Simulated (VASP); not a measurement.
Write the native input for VASP 6.6.1 that does the following.

```
Task                   : relaxation of cell and atoms
Functional             : PBE
Potentials or basis    : VASP PAW PBE potentials, release 64 (Zr_sv, C)
Cutoff                 : 600 eV
k mesh                 : 12 × 12 × 5
Occupations            : gaussian, width 0.1 eV
Spin                   : no spin polarisation
Dipole correction      : no
Further INCAR settings : ALGO = Normal; EDIFF = 1e-06; IBRION = 2; EDIFFG = -0.01; NSW = 65; ISIF = 3
```

The structure of ZrC lies in POSCAR:

```
ZrC
1.0
    3.3302707086      0.0000000000      0.0000000000
   -1.6651353543      2.8840990352      0.0000000000
    0.0000000000      0.0000000000     10.8718513641
Zr C
4 4
Direct
    0.0000000000      0.0000000000      0.0000000000
    0.3333333333      0.6666666667      0.2500000000
    0.0000000000      0.0000000000      0.5000000000
    0.6666666667      0.3333333333      0.7500000000
    0.6666666667      0.3333333333      0.1250000000
    0.6666666667      0.3333333333      0.3750000000
    0.3333333333      0.6666666667      0.6250000000
    0.3333333333      0.6666666667      0.8750000000
```

The input as run:

INCAR

```
PREC     = Accurate       # precision mode
ENCUT    = 600            # plane-wave cutoff, eV
EDIFF    = 1E-6           # SCF threshold, eV
ISMEAR   = 0              # smearing method
SIGMA    = 0.1            # smearing width, eV
LREAL    = False          # projectors in reciprocal space
LASPH    = True           # aspherical terms in the spheres
NELM     = 100            # most SCF steps
ALGO     = Normal         # electronic algorithm
ISIF     = 3              # what is computed and relaxed
LWAVE    = False          # write WAVECAR
LCHARG   = False          # write CHGCAR
GGA      = PE             # functional
IBRION   = 2              # ionic algorithm
NSW      = 65             # ionic steps
EDIFFG   = -0.01          # ionic threshold
```

KPOINTS

```
Automatic mesh
0
Gamma
  12 12 5
```

Potentials or basis: VASP PAW PBE potentials, release 64 (Zr_sv, C).

Command:

```bash
$ cat potpaw_PBE.64/Zr_sv/POTCAR potpaw_PBE.64/C/POTCAR > POTCAR
$ mpirun -np 1 vasp_std > vasp.out
```

It gave:

| Quantity | Value |
| --- | --- |
| Relaxed volume | 13.06 Å³/atom |
| Relaxed cell | a = 3.342 Å, b = 3.342 Å, c = 10.806 Å, α = 90.00°, β = 90.00°, γ = 120.00° |
| Space group after relaxing (to 0.1 Å) | P6_3/mmc (No. 194) |
| Energy gained by relaxing | 1.9 meV/atom |
| Ionic steps | 6 |
| Pressure after relaxing | 0.0 GPa |
| Largest force after relaxing | 0.004 eV/Å |
| Band gap on the k mesh | zero (bands 32 and 33 overlap by 1.10 eV) |

Wall time 8.3 min on 1 thread of Intel(R) Xeon(R) 6975P-C (Granite Rapids), on a shared host, peak memory 0.4 GiB.
